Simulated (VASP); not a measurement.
# As in VASP: single point with r2SCAN

Aim: the single point of As with r2SCAN.

All numbers are computed with VASP 6.6.1; they aren't measurements. Logs are shortened: lines on timing, memory, paths and dates and some standing lists are left out, and cuts for length are marked.

### Step 1. The cell of the first run

The cell holds a slab with vacuum, 5 atoms: a = 3.824 Å, b = 2.704 Å, c = 19.647 Å, α = 90.00°, β = 90.00°, γ = 90.00°.

### Step 2. Single point, r2SCAN

File POSCAR:

```
As
1.0
    3.8235837527      0.0000000000      0.0000000000
    0.0000000000      2.7036820000      0.0000000000
    0.0000000000      0.0000000000     19.6471675055
As
5
Direct
    0.5000000000      0.5000000000      0.3053875322
    0.0000000000      0.5000000000      0.4026937661
    0.5000000000      0.5000000000      0.5000000000
    0.0000000000      0.5000000000      0.5973062339
    0.5000000000      0.5000000000      0.6946124678
```

File INCAR.step1:

```
PREC = Accurate ; ENCUT = 440
ISMEAR = 1 ; SIGMA = 0.1
LREAL = F ; LASPH = T
NELM = 120 ; LDIPOL = T
IDIPOL = 3 ; DIPOL = 0.5 0.5 0.500
NBANDS = 20 ; GGA = PE
ALGO = Normal ; EDIFF = 1E-5
LWAVE = T ; LCHARG = F
GGA_COMPAT = F ; NELMDL = -8
```

File INCAR.step2:

```
PREC = Accurate ; ENCUT = 440
EDIFF = 1E-6 ; ISMEAR = 1
SIGMA = 0.1 ; LREAL = F
LASPH = T ; NELM = 120
ALGO = Normal ; ISIF = 2
LWAVE = F ; LCHARG = F
LDIPOL = T ; IDIPOL = 3
DIPOL = 0.5 0.5 0.500 ; METAGGA = R2SCAN
LMIXTAU = T ; NBANDS = 20
ISTART = 1 ; GGA_COMPAT = F
```

File KPOINTS:

```
regular mesh
0
Gamma
  5 6 1
```

Potentials or basis: VASP PAW PBE potentials, release 64 (As).

The run is started by

```sh
cat potpaw_PBE.64/As/POTCAR > POTCAR
cp INCAR.step1 INCAR
mpirun -np 1 vasp_std > vasp.out
cp INCAR.step2 INCAR
mpirun -np 1 vasp_std > vasp.out
```

OUTCAR:

```text
PREC = Accurate
   ENCUT = 440
   EDIFF = 1E-6
   ISMEAR = 1
   LREAL = F
   LASPH = T
   NELM = 120
   ISIF = 2
   METAGGA = R2SCAN
   ISTART = 1

 ion  position               nearest neighbor table
   1  0.500  0.500  0.305-   2 2.70   2 2.70
   2  0.000  0.500  0.403-   1 2.70   3 2.70   1 2.70   3 2.70
   3  0.500  0.500  0.500-   2 2.70   4 2.70   2 2.70   4 2.70
   4  0.000  0.500  0.597-   3 2.70   5 2.70   3 2.70   5 2.70
   5  0.500  0.500  0.695-   4 2.70   4 2.70

  LATTYP: Found a simple orthorhombic cell.
 ALAT       =     2.7036820000
 B/A-ratio  =     1.4142135624
 C/A-ratio  =     7.2668189179

  Lattice vectors:

 A1 = (   0.0000000000,  -2.7036820000,   0.0000000000)
 A2 = (   3.8235837527,   0.0000000000,   0.0000000000)
 A3 = (   0.0000000000,   0.0000000000,  19.6471675055)

Analysis of symmetry for initial positions (statically):
=====================================================================
 Subroutine PRICEL returns:
 Original cell was already a primitive cell.

 Routine SETGRP: Setting up the symmetry group for a
 simple orthorhombic supercell.

 Subroutine GETGRP returns: Found  8 space group operations
 (whereof  8 operations were pure point group operations)
 out of a pool of  8 trial point group operations.

The static configuration has the point symmetry D_2h.

Analysis of symmetry for dynamics (positions and initial velocities):
=====================================================================
 Subroutine PRICEL returns:
 Original cell was already a primitive cell.

 Routine SETGRP: Setting up the symmetry group for a
 simple orthorhombic supercell.

 Subroutine GETGRP returns: Found  8 space group operations
 (whereof  8 operations were pure point group operations)
 out of a pool of  8 trial point group operations.

The dynamic configuration has the point symmetry D_2h.

 Subroutine INISYM returns: Found  8 space group operations
 (whereof  8 operations are pure point group operations),
 and found     1 'primitive' translations

----------------------------------------------------------------------------------------

                                     Primitive cell

  volume of cell :     203.1076

  direct lattice vectors                    reciprocal lattice vectors
[... 79 lines left out ...]
   NELM   =    120;   NELMIN=  2; NELMDL=  0     # of ELM steps
   EDIFF  = 0.1E-05   stopping-criterion for ELM
   LREAL  =      F    real-space projection
[... 7 lines left out ...]
   TEBEG  =    0.0;   TEEND  =   0.0 temperature during run
   PSTRESS=    0.0 pullay stress
   NELECT =      25.0000    total number of electrons
   NUPDOWN=      -1.0000    fix difference up-down
   EMIN   =  10.00;   EMAX   =-10.00  energy-range for DOS
   EFERMI =   0.00;   METHOD = LEGACY
   ISMEAR =     1;   SIGMA  =   0.10  broadening in eV -4-tet -1-fermi 0-gaus
   EFERMI_NEDOS =   21; number of points for ismear=-14 and -15
   IALGO  =     38    algorithm
   IMIX   =      4    mixing-type and parameters
     AMIX     =   0.40;   BMIX     =  1.00
     AMIX_MAG =   1.60;   BMIX_MAG =  1.00
  volume/ion in A,a.u.               =      40.62       274.13
  Fermi-wavevector in a.u.,A,eV,Ry     =   0.814353  1.538904  9.022990  0.663171
  Thomas-Fermi vector in A             =   1.924245
   LORBIT       =      0    0 simple, 1 ext, 2 COOP (PROOUT), +10 PAW based schemes
   METAGGA = R2SCAN    functional components
   LHFCALC =     F    Hartree Fock is set to
   AEXX    =    0.0000 exact exchange contribution
   IVDW    =     0    specifies the selected vdW correction
   LEPSILON=     F    determine dielectric tensor
   LRPA    =     F    only Hartree local field effects (RPA)
 non-spin polarized calculation
 Methfessel and Paxton  Order N= 1 SIGMA  =   0.10
  energy-cutoff  :      440.00
  volume of cell :      203.11
 maximum number of plane-waves:      4289
 NGX is ok and might be reduce to    28

 dipolmoment           0.000000      0.000000      0.000000 electrons x Angstroem

 number of electron      24.9999996 magnetization

 dipolmoment           0.000000      0.000000     -0.000000 electrons x Angstroem

 Free energy of the ion-electron system (eV)
  ---------------------------------------------------
  ext. energy  EPLUGINS =         0.00000000
  ---------------------------------------------------
  free energy    TOTEN  =       -72.32246204 eV

  energy without entropy =      -72.32108206  energy(sigma->0) =      -72.32200205

 E-fermi :   0.3659     XC(G=0):  -6.0400

 val. band max:        0.3313541741   @ k =   0.4000   0.3333   0.0000
 cond. band min:       0.4882381544   @ k =   0.0000   0.5000   0.0000
 fundamental gap:      0.1568839804
 Fermi energy:         0.3659000482

 k-point     1 :       0.0000    0.0000    0.0000
  band No.  band energies     occupation
      1     -15.1493      2.00000
      2     -14.1032      2.00000
      3     -12.5972      2.00000
      4     -10.8340      2.00000
      5      -9.2975      2.00000
      6      -3.9411      2.00000
[... 265 lines left out ...]
     19       4.3975      0.00000
     20       4.8644      0.00000

------------------------ aborting loop because EDIFF is reached ----------------------------------------

 vacuum level on the upper side and lower side of the slab       (xc-potential included)        -0.076        -0.076

  FORCE on cell =-STRESS in cart. coord.  units (eV):
  Direction    XX          YY          ZZ          XY          YZ          ZX
  --------------------------------------------------------------------------------------
  -------------------------------------------------------------------------------------
  Total       -1.8421484     -4.2727022     -0.4689255      0.0000000      0.0000000      0.0000000
  in kB      -14.5314528    -33.7044344     -3.6990336      0.0000000      0.0000000      0.0000000
  external PRESSURE =     -17.3116403 kB  Pullay stress =       0.0000000 kB

 VOLUME and BASIS-vectors are now :
 -----------------------------------------------------------------------------
  energy-cutoff  :      440.00
  volume of cell :      203.11
      direct lattice vectors                 reciprocal lattice vectors
     3.823583753  0.000000000  0.000000000     0.261534745  0.000000000  0.000000000
     0.000000000  2.703682000  0.000000000     0.000000000  0.369865983  0.000000000
     0.000000000  0.000000000 19.647167506     0.000000000  0.000000000  0.050897922

 POSITION                                       TOTAL-FORCE (eV/Angst)
 -----------------------------------------------------------------------------------
      1.91179      1.35184      6.00000        -0.000000      0.000000      0.613377
      0.00000      1.35184      7.91179         0.000000      0.000000     -1.110283
      1.91179      1.35184      9.82358         0.000000      0.000000      0.000000
      0.00000      1.35184     11.73538        -0.000000      0.000000      1.110283
      1.91179      1.35184     13.64717         0.000000     -0.000000     -0.613377
 -----------------------------------------------------------------------------------
    total drift:                               -0.000000      0.000000      0.000000

  FREE ENERGIE OF THE ION-ELECTRON SYSTEM (eV)
  ---------------------------------------------------
  free  energy   TOTEN  =       -72.3224620438 eV

  energy  without entropy=      -72.3210820601  energy(sigma->0) =      -72.32200205

 vacuum level on the upper side and lower side of the slab         5.110         5.110
```

OUTCAR.step1:

```text
PREC = Accurate
   ENCUT = 440
   ISMEAR = 1
   LREAL = F
   LASPH = T
   NELM = 120
   GGA = PE
[... 500 lines left out ...]
      0.00000      1.35184     11.73538         0.000000      0.000000      1.011443
      1.91179      1.35184     13.64717         0.000000      0.000000     -0.406113
 -----------------------------------------------------------------------------------
    total drift:                               -0.000000      0.000000      0.000000

  FREE ENERGIE OF THE ION-ELECTRON SYSTEM (eV)
  ---------------------------------------------------
  free  energy   TOTEN  =       -22.4513182953 eV

  energy  without entropy=      -22.4492501081  energy(sigma->0) =      -22.45062890

 vacuum level on the upper side and lower side of the slab         4.413         4.413
```

Wall time 93 s (1 thread of Intel Xeon 6975P-C (Granite Rapids), shared host); peak memory 0.27 GiB.

What came out:

| Quantity | Value |
| --- | --- |
| Free energy | -72.3225 eV |
| Largest force | 1.110 eV/Å |
| Band gap on the k mesh | zero (an odd number of electrons rules out a gap without spin polarisation) |

Forces in eV/Å, atoms in the order of the input:
```
As   0.000  0.000  0.613
As   0.000  0.000 -1.110
As   0.000  0.000  0.000
As   0.000  0.000  1.110
As   0.000  0.000 -0.613
```

Levels at points of the mesh, in eV from the Fermi level:
```
           k point  band 9  band 10  band 11  band 12  band 13  band 14  band 15  band 16
(0.00, 0.00, 0.00)   -2.93    -1.48    -1.34     0.36     0.88     2.51     3.09     3.70
(0.00, 0.50, 0.00)   -3.52    -2.55    -1.80    -1.37    -0.57     0.12     1.23     1.74
```

Caveat: the k points lie up to 0.39 Å⁻¹ apart, too coarse for converged energies and pressures of a metal; the PAW data sets were made with another functional, which shifts forces and pressure a little; an odd number of electrons without spin polarisation forces a metal; a magnetic or distorted state may lie lower.

The gap in the log of VASP goes by the Fermi energy; the results here count the filled bands.